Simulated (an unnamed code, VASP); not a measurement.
## CsCl: VASP beside the unnamed code

File INCAR:

```
SYSTEM = CsCl
ALGO     = Normal         ! electronic algorithm
EDIFF    = 1E-6           ! SCF threshold, eV
ENCUT    = 500            ! plane-wave cutoff, eV
GGA      = PE             ! functional
GGA_COMPAT= .FALSE.      
ISIF     = 2              ! what is computed and relaxed
ISMEAR   = -1             ! smearing method
LASPH    = .TRUE.         ! aspherical terms in the spheres
LCHARG   = .FALSE.        ! write CHGCAR
LORBIT   = 11             ! projections on sites
LORBMOM  = .TRUE.       
LREAL    = .FALSE.        ! projectors in reciprocal space
LSORBIT  = .TRUE.         ! spin-orbit coupling
LWAVE    = .FALSE.        ! write WAVECAR
MAGMOM   = 0 0 0 0 0 0    ! initial moments
NBANDS   = 28             ! bands
NELM     = 200            ! most SCF steps
PREC     = Accurate       ! precision mode
SIGMA    = 0.03           ! smearing width, eV
```

The input KPOINTS:

```
k-points
0
G
  6 6 6
  0 0 0
```

The input POSCAR:

```
CsCl
1.0
    4.1230000000      0.0000000000      0.0000000000
    0.0000000000      4.1230000000      0.0000000000
    0.0000000000      0.0000000000      4.1230000000
Cs Cl
1 1
Direct
    0.0000000000      0.0000000000      0.0000000000
    0.5000000000      0.5000000000      0.5000000000
```

Input for the unnamed code:

```yaml
crystal:
  lattice:
    - [4.123, 0.0, 0.0]
    - [0.0, 4.123, 0.0]
    - [0.0, 0.0, 4.123]
  atoms:
    - { symbol: Cs, position: [0.0, 0.0, 0.0] }
    - { symbol: Cl, position: [0.5, 0.5, 0.5] }
kpoints:
  mp_grid: { grid: [6, 6, 6] }
  band_path:
    path:
      - [0.0, 0.0, 0.0]
      - [0.0, 0.5, 0.0]
      - [0.5, 0.5, 0.0]
      - [0.0, 0.0, 0.0]
      - [0.5, 0.5, 0.5]
      - [0.0, 0.5, 0.0]
      - [0.5, 0.5, 0.5]
      - [0.5, 0.5, 0.0]
    npoints: 5
scf:
  occupations: { method: fermi_dirac, width: 0.03 }
hamiltonian:
  xc: pbe
  pseudopotentials: { kind: all_electron, lapw: { basis_error: 0.001 } }
output:
  forces: true
  stress: true
  eigenvalues: true
magnetization:
  noncollinear: true
  spin_orbit: true
```

Alike in both runs: task single point; functional PBE; k mesh 6 × 6 × 6; occupations fermi-dirac, width 0.03 eV; non-collinear spin, spin-orbit coupling.

```csv
,VASP,unnamed code
version,VASP 6.6.1,unnamed code
potentials or method,"VASP PAW PBE potentials, release 64 (Cs_sv, Cl), cutoff 500 eV",all-electron LAPW
```

|  | VASP | unnamed code | unnamed code less VASP |
| --- | --- | --- | --- |
| pressure (GPa) | 1.0 | 1.0 | -0.02 |
| net moment per atom (μB) | 0.00 | 0.00 | 0.000 |

The unnamed code ran all-electron here, and VASP with PAW potentials.

Cost of the runs:

- unnamed code: 58 s of wall time on 1 thread of an Arm Neoverse V1, started by `dft run input.yaml --threads 1 --pin off --max-ram 2048MiB --backend cpu --events-out ev --progress --plain --runs-dir out`.

Each time is that of a single run on a shared host, so it is rough. A run may also have computed things that aren't shown. The unnamed code was a development build.
